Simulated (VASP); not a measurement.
# Hf7SiO15 (a cell with a defect) in VASP: notebook

The runs below take Hf7SiO15 (a cell with a defect) through single point, with PBE.

Everything below comes from runs of VASP 6.6.1. Logs are shortened: lines on timing, memory, paths and dates and some standing lists are left out, and cuts for length are marked.

## Step 1: The cell of the first run

The cell holds a defect, 23 atoms: a = 7.471 Å, b = 6.784 Å, c = 7.336 Å, α = 63.75°, β = 65.72°, γ = 61.72°.

## Step 2: Single point, PBE

INCAR

```
SYSTEM = Hf7SiO15
  ALGO = Normal
  EDIFF = 1E-6
  ENCUT = 520
  GGA = PE
  GGA_COMPAT = .False.
  ISIF = 2
  ISMEAR = -1
  LASPH = .True.
  LCHARG = .False.
  LREAL = .False.
  LWAVE = .False.
  NBANDS = 99
  NELM = 120
  PREC = Accurate
  SIGMA = 0.01
```

KPOINTS

```
k-points
0
Gamma
  1 1 1
  0 0 0
```

POSCAR

```
Hf7SiO15
1.0
   -0.8929106200      5.2124939800      5.2775973300
    4.2687115500      0.0000000000      5.2725637200
    5.1616221700      5.2124939800     -0.0050336100
Hf Si O
7 1 15
Direct
    0.4487825648      0.2634941575      0.0175621465
    0.9351729630      0.7584379250      0.5025459156
    0.0168038081      0.7703841252      0.9470582163
    0.5118524461      0.3017262819      0.4287479687
    0.0846978266      0.2067523690      0.4817741945
    0.5499575062      0.7436457252      0.9755895794
    0.9928428503      0.2262191827      0.0444673166
    0.4722454686      0.6838944350      0.5493890926
    0.1993735313      0.8276089873      0.5984447522
    0.6587731758      0.3420930180      0.1040584006
    0.0942442156      0.4123799898      0.1404148564
    0.6254324190      0.7615533243      0.6114683860
    0.3376525528      0.6480239395      0.9493632261
    0.8741500752      0.1344584244      0.4091920305
    0.4004992653      0.1242620610      0.3433893636
    0.8950795705      0.5997804291      0.8528833115
    0.3010343407      0.0280849064      0.0541344148
    0.0360688588      0.1360893344      0.7935856245
    0.5466431527      0.6349892936      0.3172584685
    0.1864865538      0.4693544279      0.4799869257
    0.7009075520      0.9829884461      0.9398906979
    0.4775252761      0.4052659882      0.6867573156
    0.9433771237      0.8754439787      0.1984162334
```

Potentials or basis: VASP PAW PBE potentials, release 64 (Hf_pv, Si, O).

The run is started by

```sh
$ cat potpaw_PBE.64/Hf_pv/POTCAR potpaw_PBE.64/Si/POTCAR potpaw_PBE.64/O/POTCAR > POTCAR
$ mpirun -np 1 vasp_gam > vasp.out
```

OUTCAR:

```text
SYSTEM = Hf7SiO15
   EDIFF = 1E-6
   ENCUT = 520
   GGA = PE
   ISIF = 2
   ISMEAR = -1
   LASPH = .True.
   LREAL = .False.
   NELM = 120
   PREC = Accurate

 ion  position               nearest neighbor table
   1  0.449  0.263  0.018-  21 2.04  15 2.09  22 2.14  13 2.21  17 2.21  10 2.25  11 2.27   8 3.36
                             6 3.37   5 3.37   4 3.37   3 3.43   7 3.45   6 3.54
   2  0.935  0.758  0.503-  20 1.99  23 1.99  12 2.11  14 2.19  16 2.25   9 2.63   5 3.42   6 3.48
                             7 3.50   4 3.53   3 3.60   5 3.63   3 3.83
   3  0.017  0.770  0.947-  23 2.04  21 2.11  11 2.13  13 2.14  16 2.21  18 2.28   9 2.30   7 3.38
                             5 3.43   1 3.43   8 3.45   6 3.49   7 3.52   2 3.60   2 3.83
   4  0.512  0.302  0.429-  20 2.09  10 2.12  15 2.14  19 2.14  22 2.18  14 2.36   8 2.95   6 3.37
                             1 3.37   5 3.38   7 3.51   2 3.53
   5  0.085  0.207  0.482-  18 2.03  15 2.05  14 2.16   9 2.16  20 2.24  11 2.25   8 3.33   1 3.37
                             4 3.38   2 3.42   3 3.43   7 3.48   2 3.63
   6  0.550  0.744  0.976-  17 2.05  13 2.08  16 2.21  21 2.26  19 2.27  10 2.29  12 2.45   4 3.37
                             1 3.37   2 3.48   3 3.49   7 3.51   1 3.54
   7  0.993  0.226  0.044-  18 2.05  17 2.06  10 2.14  11 2.19  16 2.21  23 2.28  14 2.33   3 3.38
                             1 3.45   5 3.48   2 3.50   6 3.51   4 3.51   3 3.52
   8  0.472  0.684  0.549-  19 1.69  22 1.69  12 1.73   9 1.75   4 2.95   5 3.33   1 3.36   3 3.45

   9  0.199  0.828  0.598-   8 1.75   5 2.16   3 2.30   2 2.63
  10  0.659  0.342  0.104-   4 2.12   7 2.14   1 2.25   6 2.29
  11  0.094  0.412  0.140-   3 2.13   7 2.19   5 2.25   1 2.27
  12  0.625  0.762  0.611-   8 1.73   2 2.11   6 2.45
  13  0.338  0.648  0.949-   6 2.08   3 2.14   1 2.21
  14  0.874  0.134  0.409-   5 2.16   2 2.19   7 2.33   4 2.36
  15  0.400  0.124  0.343-   5 2.05   1 2.09   4 2.14
  16  0.895  0.600  0.853-   3 2.21   7 2.21   6 2.21   2 2.25
  17  0.301  0.028  0.054-   6 2.05   7 2.06   1 2.21
  18  0.036  0.136  0.794-   5 2.03   7 2.05   3 2.28
  19  0.547  0.635  0.317-   8 1.69   4 2.14   6 2.27
  20  0.186  0.469  0.480-   2 1.99   4 2.09   5 2.24
  21  0.701  0.983  0.940-   1 2.04   3 2.11   6 2.26
  22  0.478  0.405  0.687-   8 1.69   1 2.14   4 2.18
  23  0.943  0.875  0.198-   2 1.99   3 2.04   7 2.28

  LATTYP: Found a base centered monoclinic cell.
 ALAT       =    10.3232492488
 B/A-ratio  =     1.0098552993
 C/A-ratio  =     0.6571515129
 COS(beta)  =    -0.6284796796

  Lattice vectors:

 A1 = (  -5.1616221700,   5.2124939800,   0.0050336100)
 A2 = (  -5.1616221700,  -5.2124939800,   0.0050336100)
[... 152 lines left out ...]
   ISIF   =      2    stress and relaxation
   ISYM   =      2    0-nonsym 1-usesym 2-fastsym
   POTIM  = 0.5000    time-step for ionic-motion
   TEBEG  =    0.0;   TEEND  =   0.0 temperature during run
   PSTRESS=    0.0 pullay stress
   NELECT =     164.0000    total number of electrons
   NUPDOWN=      -1.0000    fix difference up-down
   EMIN   =  10.00;   EMAX   =-10.00  energy-range for DOS
   EFERMI =   0.00;   METHOD = LEGACY
   ISMEAR =    -1;   SIGMA  =   0.01  broadening in eV -4-tet -1-fermi 0-gaus
   EFERMI_NEDOS =   21; number of points for ismear=-14 and -15
   IALGO  =     38    algorithm
   IMIX   =      4    mixing-type and parameters
     AMIX     =   0.40;   BMIX     =  1.00
     AMIX_MAG =   1.60;   BMIX_MAG =  1.00
  volume/ion in A,a.u.               =      12.35        83.31
  Fermi-wavevector in a.u.,A,eV,Ry     =   1.363371  2.576397 25.290237  1.858780
  Thomas-Fermi vector in A             =   2.489780
   LORBIT       =      0    0 simple, 1 ext, 2 COOP (PROOUT), +10 PAW based schemes
   GGA     = PE    functional components
   LHFCALC =     F    Hartree Fock is set to
   AEXX    =    0.0000 exact exchange contribution
   IVDW    =     0    specifies the selected vdW correction
   LEPSILON=     F    determine dielectric tensor
   LRPA    =     F    only Hartree local field effects (RPA)
 non-spin polarized calculation
  energy-cutoff  :      520.00
  volume of cell :      283.94
 maximum number of plane-waves:      3825
 NGX is ok and might be reduce to    54
   NGX = 27   NGY = 25   NGZ = 27

 number of electron     164.0000008 magnetization

 Free energy of the ion-electron system (eV)
  ---------------------------------------------------
  ext. energy  EPLUGINS =         0.00000000
  ---------------------------------------------------
  free energy    TOTEN  =      -222.07632652 eV

  energy without entropy =     -222.07632652  energy(sigma->0) =     -222.07632652

 E-fermi :   6.0370     XC(G=0): -11.0206

 val. band max:        5.7979370895   @ k =   0.0000   0.0000   0.0000
 cond. band min:       6.4824698694   @ k =   0.0000   0.0000   0.0000
 fundamental gap:      0.6845327799
 Fermi energy:         6.0370417256

 k-point     1 :       0.0000    0.0000    0.0000
  band No.  band energies     occupation
      1     -27.0435      2.00000
      2     -26.9870      2.00000
      3     -26.9307      2.00000
      4     -26.9256      2.00000
      5     -26.9161      2.00000
      6     -26.8594      2.00000
[... 86 lines left out ...]
     93       8.3175      0.00000
     94       8.5121      0.00000
 [bands above 94 left out]

------------------------ aborting loop because EDIFF is reached ----------------------------------------

  FORCE on cell =-STRESS in cart. coord.  units (eV):
  Direction    XX          YY          ZZ          XY          YZ          ZX
  --------------------------------------------------------------------------------------
  -------------------------------------------------------------------------------------
  Total       -2.9348924     -9.2002972     -9.7686813     -1.8502618     -4.6390362     -0.2884090
  in kB      -16.5606130    -51.9141894    -55.1213901    -10.4404064    -26.1765244     -1.6273952
  external PRESSURE =     -41.1987308 kB  Pullay stress =       0.0000000 kB

 VOLUME and BASIS-vectors are now :
 -----------------------------------------------------------------------------
  energy-cutoff  :      520.00
  volume of cell :      283.94
      direct lattice vectors                 reciprocal lattice vectors
    -0.892910620  5.212493980  5.277597330    -0.096792351  0.095923372  0.078363895
     4.268711550  0.000000000  5.272563720     0.096977163 -0.095923372  0.111147536
     5.161622170  5.212493980 -0.005033610     0.096792351  0.095923372 -0.078363895

 POSITION                                       TOTAL-FORCE (eV/Angst)
 -----------------------------------------------------------------------------------
      0.81471      2.43082      3.75770        -0.036580      0.001595     -0.040993
      4.99648      7.49410      8.93185        -0.040304     -0.055642     -0.016015
      8.16190      5.02412      4.14582         0.041734      0.061479      0.007266
      3.04398      4.90287      4.29006         0.038446     -0.146720      0.090204
      3.29367      2.95273      1.53469        -0.063502      0.081169      0.026124
      7.71897      7.95190      6.81846         0.023247      0.037669     -0.028129
[... 15 lines left out ...]
      4.84836      6.06882      4.65352        -0.022700      0.091068     -0.134594
      3.91882      5.95159      9.59360        -0.028222      0.033545      0.010037
 -----------------------------------------------------------------------------------
    total drift:                               -0.000670     -0.000726     -0.000633

  FREE ENERGIE OF THE ION-ELECTRON SYSTEM (eV)
  ---------------------------------------------------
  free  energy   TOTEN  =      -222.0763265166 eV

  energy  without entropy=     -222.0763265165  energy(sigma->0) =     -222.07632652
```

OSZICAR:

```text
N       E                     dE             d eps       ncg     rms          rms(c)
DAV:   1     0.171847672092E+04    0.17185E+04   -0.10514E+05   198   0.173E+03
DAV:   2    -0.907931778004E+02   -0.18093E+04   -0.17369E+04   265   0.482E+02
DAV:   3    -0.258599857732E+03   -0.16781E+03   -0.16636E+03   236   0.130E+02
DAV:   4    -0.262521375427E+03   -0.39215E+01   -0.39068E+01   236   0.206E+01
DAV:   5    -0.262584274069E+03   -0.62899E-01   -0.62840E-01   228   0.275E+00    0.128E+02
DAV:   6    -0.222604550034E+03    0.39980E+02   -0.22421E+02   228   0.434E+01    0.112E+02
DAV:   7    -0.222204263725E+03    0.40029E+00   -0.12704E+01   236   0.126E+01    0.705E+01
DAV:   8    -0.222154699014E+03    0.49565E-01   -0.15005E+00   228   0.487E+00    0.156E+01
DAV:   9    -0.222077211599E+03    0.77487E-01   -0.47333E-01   228   0.262E+00    0.392E+00
DAV:  10    -0.222076219051E+03    0.99255E-03   -0.55767E-02   244   0.803E-01    0.155E+00
DAV:  11    -0.222075659142E+03    0.55991E-03   -0.83346E-03   244   0.367E-01    0.535E-01
DAV:  12    -0.222076219685E+03   -0.56054E-03   -0.27899E-03   260   0.195E-01    0.138E-01
DAV:  13    -0.222076305713E+03   -0.86028E-04   -0.69320E-04   268   0.107E-01    0.186E-01
DAV:  14    -0.222076314177E+03   -0.84636E-05   -0.16653E-04   228   0.396E-02    0.541E-02
DAV:  15    -0.222076323820E+03   -0.96434E-05   -0.20273E-05   228   0.162E-02    0.916E-03
DAV:  16    -0.222076325991E+03   -0.21703E-05   -0.26953E-06   180   0.659E-03    0.722E-03
DAV:  17    -0.222076326517E+03   -0.52605E-06   -0.10800E-06   140   0.417E-03
   1 F= -.22207633E+03 E0= -.22207633E+03  d E =-.205698E-10
```

Wall time 70 s (1 thread of Intel Xeon 8481C, shared host); peak memory 0.39 GiB.

What came out:

```
Free energy   : -222.0763 eV
Pressure      : -4.1 GPa
Largest force : 0.203 eV/Å
```

Forces on the atoms (eV/Å):
```
Hf  -0.037  0.002 -0.041
Hf  -0.040 -0.056 -0.016
Hf   0.042  0.061  0.007
Hf   0.038 -0.147  0.090
Hf  -0.064  0.081  0.026
Hf   0.023  0.038 -0.028
Hf  -0.023  0.002 -0.026
Si   0.043  0.005  0.043
O    0.157 -0.084 -0.014
O    0.046  0.027  0.013
O   -0.046 -0.022  0.002
O    0.000  0.120  0.107
O    0.003  0.024 -0.007
O   -0.040  0.042 -0.001
O    0.081 -0.102  0.067
O    0.045  0.007  0.010
O   -0.018 -0.038  0.040
O   -0.009 -0.007 -0.017
O   -0.165 -0.081 -0.085
O   -0.027 -0.009 -0.015
O    0.040  0.011 -0.031
O   -0.023  0.091 -0.135
O   -0.028  0.034  0.010
```

Caveat: the k points lie up to 1.11 Å⁻¹ apart, too coarse for converged energies, forces and pressures; spin-orbit coupling is left out, which moves the levels of the heavy elements.

(Part 1 of 4 ends here.)
